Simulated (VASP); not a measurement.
# BN (P6_3/mmc) in VASP: notebook

The runs below take BN through single point, with HSE06, PBE0.

Everything below comes from runs of VASP 6.6.1. Logs are shortened: lines on timing, memory, paths and dates and some standing lists are left out, and cuts for length are marked.

### 1 The cell of the first run

It takes space group P6_3/mmc (No. 194, hexagonal). Conventional cell: a = 2.501 Å, b = 2.501 Å, c = 6.524 Å, α = 90.00°, β = 90.00°, γ = 120.00°. B (site symmetry -6m2) has 3 N at 1.44 Å within 1.9 Å. Within 1.9 Å of N (site symmetry -6m2) lie 3 B at 1.44 Å.

### 2 Single point, HSE06

Input file POSCAR:

```
BN
1.0
    2.5005825875      0.0000000000      0.0000000000
   -1.2502912938      2.1655680450      0.0000000000
    0.0000000000      0.0000000000      6.5236359444
B N
2 2
Direct
    0.3333333333      0.6666666667      0.2500000000
    0.6666666667      0.3333333333      0.7500000000
    0.3333333333      0.6666666667      0.7500000000
    0.6666666667      0.3333333333      0.2500000000
```

Input file INCAR.step1:

```
  PREC = Accurate
  ENCUT = 520
  EDIFF = 1E-5
  ISMEAR = 0
  SIGMA = 0.01
  LREAL = False
  LASPH = True
  NELM = 100
  ALGO = Normal
  ISIF = 2
  LWAVE = True
  GGA = PE
  NBANDS = 16
  KPAR = 2
```

Input file INCAR.step2:

```
  PREC = Accurate
  ENCUT = 520
  EDIFF = 1E-6
  ISMEAR = 0
  SIGMA = 0.01
  LREAL = False
  LASPH = True
  NELM = 100
  ALGO = Normal
  ISIF = 2
  LWAVE = False
  LCHARG = True
  GGA = PE
  LHFCALC = True
  HFSCREEN = 0.2079
  PRECFOCK = Normal
  LVHAR = True
  ISTART = 1
  NBANDS = 16
  KPAR = 2
```

Input file KPOINTS:

```
regular mesh
0
Gamma
  9 9 4
```

Potentials or basis: VASP PAW PBE potentials, release 64 (B, N).

The run is started by

```sh
$ cat potpaw_PBE.64/B/POTCAR potpaw_PBE.64/N/POTCAR > POTCAR
$ cp INCAR.step1 INCAR
$ mpirun -np 2 vasp_std > vasp.out
$ cp INCAR.step2 INCAR
$ mpirun -np 2 vasp_std > vasp.out
```

OUTCAR:

```text
PREC = Accurate
   ENCUT = 520
   EDIFF = 1E-6
   ISMEAR = 0
   LREAL = False
   LASPH = True
   NELM = 100
   ISIF = 2
   GGA = PE
   LHFCALC = True
   HFSCREEN = 0.2079
   PRECFOCK = Normal
   ISTART = 1

 ion  position               nearest neighbor table
   1  0.333  0.667  0.250-   4 1.44   4 1.44   4 1.44
   2  0.667  0.333  0.750-   3 1.44   3 1.44   3 1.44
   3  0.333  0.667  0.750-   2 1.44   2 1.44   2 1.44
   4  0.667  0.333  0.250-   1 1.44   1 1.44   1 1.44

  LATTYP: Found a hexagonal cell.
 ALAT       =     2.5005825875
 C/A-ratio  =     2.6088464252

  Lattice vectors:

 A1 = (   2.5005825875,   0.0000000000,   0.0000000000)
 A2 = (  -1.2502912938,   2.1655680450,   0.0000000000)
 A3 = (   0.0000000000,   0.0000000000,   6.5236359444)

Analysis of symmetry for initial positions (statically):
=====================================================================
 Subroutine PRICEL returns:
 Original cell was already a primitive cell.

 Routine SETGRP: Setting up the symmetry group for a
 hexagonal supercell.

 Subroutine GETGRP returns: Found 24 space group operations
 (whereof 12 operations were pure point group operations)
 out of a pool of 24 trial point group operations.

The static configuration has the point symmetry D_3d.
 The point group associated with its full space group is D_6h.

Analysis of symmetry for dynamics (positions and initial velocities):
=====================================================================
 Subroutine PRICEL returns:
 Original cell was already a primitive cell.

 Routine SETGRP: Setting up the symmetry group for a
 hexagonal supercell.

 Subroutine GETGRP returns: Found 24 space group operations
 (whereof 12 operations were pure point group operations)
 out of a pool of 24 trial point group operations.

The dynamic configuration has the point symmetry D_3d.
 The point group associated with its full space group is D_6h.

 Subroutine INISYM returns: Found 24 space group operations
 (whereof 12 operations are pure point group operations),
 and found     1 'primitive' translations
[... 101 lines left out ...]
   EDIFFG = 0.1E-04   stopping-criterion for IOM
   NSW    =      0    number of steps for IOM
   IBRION =     -1    ionic relax: 0-MD 1-quasi-New 2-CG
   NFREE  =      0    steps in history (QN), initial steepest desc. (CG)
   ISIF   =      2    stress and relaxation
   ISYM   =      3    0-nonsym 1-usesym 2-fastsym
   POTIM  = 0.5000    time-step for ionic-motion
   TEBEG  =    0.0;   TEEND  =   0.0 temperature during run
   PSTRESS=    0.0 pullay stress
   NELECT =      16.0000    total number of electrons
   NUPDOWN=      -1.0000    fix difference up-down
   EMIN   =  10.00;   EMAX   =-10.00  energy-range for DOS
   EFERMI =   0.00;   METHOD = LEGACY
   ISMEAR =     0;   SIGMA  =   0.01  broadening in eV -4-tet -1-fermi 0-gaus
   EFERMI_NEDOS =   21; number of points for ismear=-14 and -15
   IALGO  =     38    algorithm
   IMIX   =      1    mixing-type and parameters
     AMIX     =   0.40;   BMIX     =  1.00
     AMIX_MAG =   1.60;   BMIX_MAG =  1.00
  volume/ion in A,a.u.               =       8.83        59.60
  Fermi-wavevector in a.u.,A,eV,Ry     =   1.257228  2.375816 21.505658  1.580621
  Thomas-Fermi vector in A             =   2.390897
   LORBIT       =      0    0 simple, 1 ext, 2 COOP (PROOUT), +10 PAW based schemes
   GGA     = PE    functional components
   LHFCALC =     T    Hartree Fock is set to
   PRECFOCK=normal    Normal, Fast or Accurate (Low or Medium for compatibility)
   ENCUT4O =  -1.0   cutoff for four orbital integrals eV
   NKREDX  =     1    reduce k-point grid by
   NKREDY  =     1    reduce k-point grid by
   NKREDZ  =     1    reduce k-point grid by
   AEXX    =    0.2500 exact exchange contribution
   HFSCREEN=    0.2079 screening length (either q_TF or 0.3 A-1)
   HFSCREENC=   0.2079 screening length for correlation (either q_TF or 0.3 A-1)
   ENCUTFOCK=  -1.0 apply spherical cutoff to Coloumb kernel
   IVDW    =     0    specifies the selected vdW correction
   LEPSILON=     F    determine dielectric tensor
   LRPA    =     F    only Hartree local field effects (RPA)
 non-spin polarized calculation
 Gauss-broadening in eV      SIGMA  =   0.01
  energy-cutoff  :      520.00
  volume of cell :       35.33
 maximum number of plane-waves:       973
 NGX is ok and might be reduce to    20

 number of electron      15.9999997 magnetization

 Free energy of the ion-electron system (eV)
  ---------------------------------------------------
  ext. energy  EPLUGINS =         0.00000000
  ---------------------------------------------------
  free energy    TOTEN  =       -40.77077655 eV

  energy without entropy =      -40.77077655  energy(sigma->0) =      -40.77077655

 E-fermi :   1.7449     XC(G=0):  -8.4206

 val. band max:        1.6164734832   @ k =   0.3333   0.3333   0.5000
 cond. band min:       7.3323374098   @ k =   0.4444   0.1111   0.0000
 fundamental gap:      5.7158639266
 Fermi energy:         1.7448944838

 k-point     1 :       0.0000    0.0000    0.0000
  band No.  band energies     occupation
      1     -18.0260      2.00000
      2     -17.6716      2.00000
      3      -5.2727      2.00000
      4      -2.7767      2.00000
      5       0.0518      2.00000
      6       0.0518      2.00000
[... 433 lines left out ...]
      3      -7.1086      2.00000
      4      -6.9714      2.00000
      5      -6.3371      2.00000
      6      -6.3371      2.00000
[... 8 lines left out ...]
     15      20.6255      0.00000
     16      21.4413      0.00000

 [... further k-points ...]

------------------------ aborting loop because EDIFF is reached ----------------------------------------

  FORCE on cell =-STRESS in cart. coord.  units (eV):
  Direction    XX          YY          ZZ          XY          YZ          ZX
  --------------------------------------------------------------------------------------
  -------------------------------------------------------------------------------------
  Total       -0.3954666     -0.3954666      0.6251581      0.0000000      0.0000000     -0.0000000
  in kB      -17.9356697    -17.9356697     28.3529116      0.0000000      0.0000000     -0.0000000
  external PRESSURE =      -2.5061426 kB  Pullay stress =       0.0000000 kB

 VOLUME and BASIS-vectors are now :
 -----------------------------------------------------------------------------
  energy-cutoff  :      520.00
  volume of cell :       35.33
      direct lattice vectors                 reciprocal lattice vectors
     2.500582587  0.000000000  0.000000000     0.399906808  0.230886303  0.000000000
    -1.250291294  2.165568045  0.000000000     0.000000000  0.461772606  0.000000000
     0.000000000  0.000000000  6.523635944     0.000000000  0.000000000  0.153288750

 POSITION                                       TOTAL-FORCE (eV/Angst)
 -----------------------------------------------------------------------------------
     -0.00000      1.44371      1.63091        -0.000000      0.000000     -0.000000
      1.25029      0.72186      4.89273         0.000000     -0.000000     -0.000000
     -0.00000      1.44371      4.89273         0.000000      0.000000      0.000000
      1.25029      0.72186      1.63091        -0.000000     -0.000000      0.000000
 -----------------------------------------------------------------------------------
    total drift:                                0.000000      0.000000     -0.000000

  FREE ENERGIE OF THE ION-ELECTRON SYSTEM (eV)
  ---------------------------------------------------
  free  energy   TOTEN  =       -40.7707765504 eV

  energy  without entropy=      -40.7707765504  energy(sigma->0) =      -40.77077655
```

OUTCAR.step1:

```text
PREC = Accurate
   ENCUT = 520
   EDIFF = 1E-5
   ISMEAR = 0
   LREAL = False
[... 688 lines left out ...]
     -0.00000      1.44371      1.63091        -0.000000     -0.000000      0.000000
      1.25029      0.72186      4.89273         0.000000     -0.000000      0.000000
     -0.00000      1.44371      4.89273         0.000000     -0.000000      0.000000
      1.25029      0.72186      1.63091         0.000000      0.000000      0.000000
 -----------------------------------------------------------------------------------
    total drift:                               -0.000000      0.000000      0.000000

  FREE ENERGIE OF THE ION-ELECTRON SYSTEM (eV)
  ---------------------------------------------------
  free  energy   TOTEN  =       -35.1368415829 eV

  energy  without entropy=      -35.1368415829  energy(sigma->0) =      -35.13684158
```

It took 21 min on 2 MPI ranks of Intel Xeon 6975P-C (Granite Rapids), shared host; peak memory 0.27 GiB.

Results:

* Free energy: -40.7708 eV
* Pressure: -0.3 GPa
* Band gap on the k mesh: 5.72 eV (least direct gap 6.01 eV)

Levels at points of the mesh, in eV from the valence-band top:
```csv
k point,band 6,band 7,band 8,band 9,band 10,band 11
"(0.00, 0.00, 0.00)",-1.56,-1.52,-1.52,6.56,12.31,13.33
"(0.00, 0.00, 0.50)",-1.54,-1.54,-1.54,9.24,9.24,13.41
```

Caveat: the PAW data sets were made with another functional, which shifts forces and pressure a little; this functional lacks dispersion, which binds layers or chains, so the pressure and a relaxed spacing across them are unreliable. A k mesh can miss the band edges.

[end of part 1 of 2]
